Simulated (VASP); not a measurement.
Write the native input for VASP 6.6.1 that does the following.

| Quantity | Value |
| --- | --- |
| Task | relaxation of the atoms |
| Functional | PBE |
| Potentials or basis | VASP PAW PBE potentials, release 64 (Zr_sv, O) |
| Cutoff | 520 eV |
| k mesh | 8 × 8 × 6 |
| Occupations | fermi-dirac, width 0.02 eV |
| Spin | no spin polarisation |
| Dipole correction | no |
| Further INCAR settings | ALGO = Normal; EDIFF = 1e-07; IBRION = 2; EDIFFG = -0.02; NSW = 80 |

The structure of ZrO2 lies in POSCAR:

```
ZrO2
1.0
    3.5961000000      0.0000000000      0.0000000000
    0.0000000000      3.5961000000      0.0000000000
    0.0000000000      0.0000000000      5.2287700000
Zr O
2 4
Direct
    0.0000000000      0.0000000000      0.0000000000
    0.5000000000      0.5000000000      0.5000000000
    0.0000000000      0.5000000000      0.2011907693
    0.0000000000      0.5000000000      0.7011907693
    0.5000000000      0.0000000000      0.2988092307
    0.5000000000      0.0000000000      0.7988092307
```

This cell differs from its parent crystal: z stretched by +1 %.

These files were run (other wordings do the same):

INCAR

```
SYSTEM = ZrO2
PREC = Accurate
ENCUT = 520
EDIFF = 1E-7
ISMEAR = -1
SIGMA = 0.02
LREAL = .False.
LASPH = .True.
NELM = 120
ALGO = Normal
ISIF = 2
LWAVE = .False.
LCHARG = .False.
GGA = PE
IBRION = 2
NSW = 80
EDIFFG = -0.02
GGA_COMPAT = .False.
NELMIN = 4
```

KPOINTS

```
Automatic mesh
0
Gamma
  8 8 6
  0 0 0
```

Potentials or basis: VASP PAW PBE potentials, release 64 (Zr_sv, O).

The run is started by

```sh
$ cat potpaw_PBE.64/Zr_sv/POTCAR potpaw_PBE.64/O/POTCAR > POTCAR
$ mpirun -np 1 vasp_std > vasp.out
```

Results of the run:

```json
{"Energy gained by relaxing": "0.3 meV/atom", "Ionic steps": "3", "Pressure after relaxing": "4.3 GPa", "Largest force after relaxing": "0.005 eV/Å", "Band gap on the k mesh": "4.06 eV (least direct gap 4.15 eV)"}
```

Caveat: the cell differs from its parent crystal (z stretched by +1 %).

It took 5.3 min on 1 thread of Oxide Virtual Turin-like Processor, on a shared host, peak memory 0.2 GiB.
